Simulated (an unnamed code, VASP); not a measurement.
## One calculation of Ge, two programs

POSCAR

```
Ge
1.0
    2.4159226910      0.0000000000      0.0000000000
   -1.2079613455      2.0922504240      0.0000000000
    0.0000000000      0.0000000000      3.8152106115
Ge
2
Direct
    0.3333333333      0.6666666667      0.2500000000
    0.6666666667      0.3333333333      0.7500000000
```

File INCAR.step1:

```
SYSTEM = Ge
PREC = Accurate ; ENCUT = 600
ISMEAR = 0 ; SIGMA = 0.1
LREAL = .False. ; LASPH = .True.
NELM = 60 ; GGA = PE
ALGO = Normal ; EDIFF = 1E-4
LWAVE = .True. ; LCHARG = .False.
```

INCAR.step2

```
SYSTEM = Ge
PREC = Accurate ; ENCUT = 600
EDIFF = 1E-7 ; ISMEAR = 0
SIGMA = 0.1 ; LREAL = .False.
LASPH = .True. ; NELM = 60
ALGO = Normal ; ISIF = 3
LWAVE = .False. ; LCHARG = .False.
METAGGA = R2SCAN ; LMIXTAU = .True.
IBRION = 2 ; NSW = 80
EDIFFG = -0.05 ; ISTART = 1
```

Contents of KPOINTS:

```
Automatic mesh
0
Gamma
  12 12 6
  0 0 0
```

Input for the unnamed code:

```yaml
crystal:
  lattice:
    - [2.415922691, 0.0, 0.0]
    - [-1.2079613455, 2.092250424, 0.0]
    - [0.0, 0.0, 3.8152106115]
  atoms:
    - { symbol: Ge, position: [0.3333333333, 0.6666666667, 0.25] }
    - { symbol: Ge, position: [0.6666666667, 0.3333333333, 0.75] }
basis:
  ecutwfc: 500
kpoints:
  mp_grid: { grid: [12, 12, 6] }
hamiltonian:
  xc: r2scan
scf:
  occupations: { method: gaussian, width: 0.1 }
output:
  forces: true
  stress: true
  eigenvalues: true
relax:
  adjacent_minimum: "off"
  f_tol: 0.05
  max_steps: 60
  cell: { stress_tol: 0.5 }
```

Alike in both runs: task relaxation of cell and atoms; functional r2SCAN; k mesh 12 × 12 × 6; occupations gaussian, width 0.1 eV; no spin polarisation.

```csv
,VASP,unnamed code
version,VASP 6.6.1,unnamed code
potentials or method,"VASP PAW PBE potentials, release 64 (Ge_d)","scalar-relativistic, plane waves, PAW"
plane-wave cutoff (eV),600,500
valence electrons in the cell,28,28
```

|  | VASP | unnamed code | unnamed code less VASP |
| --- | --- | --- | --- |
| gap on the k mesh at the Fermi level, each at its own relaxed structure (eV) | none | none | - |
| relaxed volume (Å³/atom) | 18.65 | 18.58 | -0.064 |
| relaxed length of the cell vector where the two differ most in proportion (Å) | 4.767 | 4.754 | -0.0126 |

VASP's potentials were made for PBE, not for r2SCAN. A gap of «none» marks a metal or a gap that the smearing closes.

Noted on VASP's run: the volume moved by over 15 %.

Cost of the runs:

- unnamed code: 15 s of wall time on 1 thread of a virtual AMD Turin (Zen 5), started by `dft run input.yaml --threads 1 --pin off --max-ram 2560MiB --backend cpu --events-out ev --progress --plain --runs-dir out`.

Each run was timed once on a shared host, so it is rough. The unnamed code's time covers its whole relaxation, of 10 steps. The unnamed code was a development build.
